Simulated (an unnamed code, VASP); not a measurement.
## Two plane-wave programs on Na3FeSb

The input INCAR:

```
ALGO     = Normal         # electronic algorithm
EDIFF    = 1E-6           # SCF threshold, eV
EDIFFG   = -0.04          # ionic threshold
ENCUT    = 600            # plane-wave cutoff, eV
GGA      = PE             # functional
IBRION   = 2              # ionic algorithm
ISIF     = 3              # what is computed and relaxed
ISMEAR   = 0              # smearing method
ISPIN    = 2              # spin polarisation
LASPH    = True           # aspherical terms in the spheres
LCHARG   = False          # write CHGCAR
LMAXMIX  = 4              # l up to which the mixer works
LORBIT   = 11             # projections on sites
LREAL    = False          # projectors in reciprocal space
LWAVE    = False          # write WAVECAR
MAGMOM   = 0 0 0 3.58 0   # initial moments
NELM     = 150            # most SCF steps
NSW      = 90             # ionic steps
PREC     = Accurate       # precision mode
SIGMA    = 0.1            # smearing width, eV
```

KPOINTS

```
k-points
0
Gamma
  4 4 4
```

File POSCAR:

```
Na3FeSb
1.0
    4.5731106668      0.0000000000      0.0000000000
    0.0000000000      4.5731106668      0.0000000000
    0.0000000000      0.0000000000      4.5731106668
Na Fe Sb
3 1 1
Direct
    0.0000000000      0.5000000000      0.5000000000
    0.5000000000      0.0000000000      0.5000000000
    0.5000000000      0.5000000000      0.0000000000
    0.0000000000      0.0000000000      0.0000000000
    0.5000000000      0.5000000000      0.5000000000
```

Input for the unnamed code:

```yaml
crystal:
  lattice:
    - [4.5731106668, 0.0, 0.0]
    - [0.0, 4.5731106668, 0.0]
    - [0.0, 0.0, 4.5731106668]
  atoms:
    - { symbol: Na, position: [0.0, 0.5, 0.5] }
    - { symbol: Na, position: [0.5, 0.0, 0.5] }
    - { symbol: Na, position: [0.5, 0.5, 0.0] }
    - { symbol: Fe, position: [0.0, 0.0, 0.0], spin: 3.58 }
    - { symbol: Sb, position: [0.5, 0.5, 0.5] }
basis:
  ecutwfc: 420
kpoints:
  mp_grid: { grid: [4, 4, 4] }
hamiltonian:
  xc: pbe
scf:
  occupations: { method: gaussian, width: 0.1 }
  lower_state_search: "off"
output:
  forces: true
  stress: true
  eigenvalues: true
  populations: true
magnetization:
  spin_polarized: true
relax:
  adjacent_minimum: "off"
  f_tol: 0.04
  max_steps: 70
  cell: { stress_tol: 0.4 }
```

Alike in both runs: task relaxation of cell and atoms; functional PBE; k mesh 4 × 4 × 4; occupations gaussian, width 0.1 eV; collinear spin.

|  | VASP | unnamed code |
| --- | --- | --- |
| version | VASP 6.6.1 | unnamed code |
| potentials or method | VASP PAW PBE potentials, release 64 (Na_pv, Fe, Sb), cutoff 600 eV | scalar-relativistic, plane waves, PAW |
| valence electrons in the cell | 34 | 58 |

The unnamed code gave:

| Quantity | Value |
| --- | --- |
| gap on the k mesh at the Fermi level, each at its own relaxed structure (eV) | none |
| net moment per atom (μB) | 0.80 |
| size of the moment on the site where the two differ most (μB) | 3.71 |
| relaxed volume (Å³/atom) | 39.74 |
| relaxed cell length with the largest relative difference (Å) | 5.836 |

Question: Estimate VASP's values.

Answer: gap on the k mesh at the Fermi level, each at its own relaxed structure (eV): none; net moment per atom (μB): 0.80; size of the moment on the site where the two differ most (μB): 3.41; relaxed volume (Å³/atom): 40.62; relaxed cell length with the largest relative difference (Å): 5.878.

Site moments also hang on the region over which each program counts them. A gap of «none» marks a metal or a gap that the smearing closes. VASP's potentials hold 34 valence electrons a cell and the unnamed code's 58, so a difference there can come from the potentials and not from the codes.

Spin-orbit coupling is off throughout. Noted on VASP's run: the volume moved by over 15 %.

Cost of the runs:

|  | unnamed code | VASP |
| --- | --- | --- |
| wall time | 86 s | not given |
| run on | 1 thread | 1 core |
| processor | Arm Neoverse V1 | Intel Xeon 6975P-C (Granite Rapids) |
| launch command | `dft run input.yaml --threads 1 --pin off --max-ram 2560MiB --backend cpu --events-out ev --progress --plain --runs-dir out` | `mpirun -np 1 vasp_std > vasp.out` |

Each time is that of a single run on a shared host, so it is rough. The unnamed code's time covers its whole relaxation, of 11 steps. The unnamed code was a development build. These times show the scale of the cost.
